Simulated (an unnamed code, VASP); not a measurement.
## AlN: VASP beside the unnamed code

```
Al N
1.0
     0.00000    2.20162   -2.20162
     4.40324    0.00000    0.00000
    -2.20162   -4.40324   -2.20162
Al N
3 3
Direct
  0.00000 0.00000 0.00000
  0.33333 0.33333 0.66667
  0.66667 0.66667 0.33333
  0.83333 0.58333 0.66667
  0.16667 0.91667 0.33333
  0.50000 0.25000 0.00000
```

Alike in both runs: functional PBE; k mesh 10 × 10 × 10; occupations gaussian, width 0.02 eV; no spin polarisation.

The unnamed code relaxed the structure, and its values are those at the end. VASP's run is a single point on that final structure, the one shown.

```csv
,VASP,unnamed code
version,VASP 6.6.1,unnamed code
potentials or method,"VASP PAW PBE potentials, release 64 (Al, N)","scalar-relativistic, plane waves, PAW"
plane-wave cutoff (eV),520,420
valence electrons in the cell,24,24
```

```tsv
	VASP	unnamed code	unnamed code less VASP
gap on the k mesh at the Fermi level (eV)	3.31	3.31	+0.007
least direct gap on the mesh (eV)	3.44	3.45	+0.005
pressure (GPa)	-0.3	0.0	+0.26
```

Run times:

- unnamed code: 20 s of wall time on 1 thread of an Intel Xeon 6975P-C (Granite Rapids), started by `dft run input.yaml --threads 1 --pin off --max-ram 2560MiB --backend cpu --events-out ev --progress --plain --runs-dir out`.

Each time is that of a single run on a host shared with other jobs, which can slow it. The unnamed code's time covers its whole relaxation, of 2 steps. The unnamed code was a development build.
